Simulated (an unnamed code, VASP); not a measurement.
# One calculation of SiGe3Pt, two programs

```xyz
15
Lattice="6.4191 0.0000 0.0000 -3.2096 5.5591 0.0000 0.0000 0.0000 7.9335" Properties=species:S:1:pos:R:3 pbc="T T T"
Si    3.3448    5.7934    0.0000
Si   -0.2705    0.0000    2.6445
Si    0.1353   -0.2343    5.2890
Ge    3.9941    0.0000    6.6113
Ge   -0.7744    4.4455    4.9529
Ge    2.4351    1.1136    0.3362
Ge   -1.9971    3.4590    1.3223
Ge    4.2371    1.5521    2.9807
Ge   -0.2531    2.6657    7.5974
Ge    1.2125    2.1001    3.9668
Ge    2.9564    2.8934    5.6252
Ge    1.0276    4.0071    2.3083
Pt    2.1072    3.6498    0.0000
Pt    2.2047    0.0000    2.6445
Pt   -1.1024    1.9094    5.2890
```

Alike in both runs: functional PBE; k mesh 3 × 3 × 2; occupations gaussian, width 0.2 eV; no spin polarisation.

The unnamed code relaxed the structure, and its values are those at the end. VASP's run is a single point on that final structure, the one shown.

|  | VASP | unnamed code |
| --- | --- | --- |
| version | VASP 6.6.1 | unnamed code |
| potentials or method | VASP PAW PBE potentials, release 64 (Si, Ge_d, Pt) | scalar-relativistic, plane waves, PAW |
| plane-wave cutoff (eV) | 520 | 420 |
| valence electrons in the cell | 168 | 192 |

The unnamed code gave:

| Property | Result |
| --- | --- |
| gap on the k mesh at the Fermi level (eV) | none |
| pressure (GPa) | -0.2 |
| rms of the force components (eV/Å) | 0.021 |

Q: What did VASP give for the same quantities?

A: gap on the k mesh at the Fermi level (eV): none; pressure (GPa): -0.2; rms of the force components (eV/Å): 0.022.

A gap of «none» marks a metal or a gap that the smearing closes. With one functional, cell and mesh, what is left measures potentials, basis and numerics. VASP's potentials hold 168 valence electrons a cell and the unnamed code's 192, so a difference there can come from the potentials and not from the codes.

The k mesh is coarse, so the values compare programs but aren't converged. Spin-orbit coupling is off throughout.

Cost of the runs:

- unnamed code: 7.4 min of wall time on 1 thread of an Intel Xeon at 2.5 GHz (Skylake/Cascade Lake), started by `dft run input.yaml --threads 1 --pin off --max-ram 2560MiB --backend cpu --events-out ev --progress --plain --runs-dir out`.

Each time is that of a single run on a host shared with other jobs, which can slow it. The unnamed code's time covers its whole relaxation, of 13 steps. The unnamed code was a development build. These times show the scale of the cost.
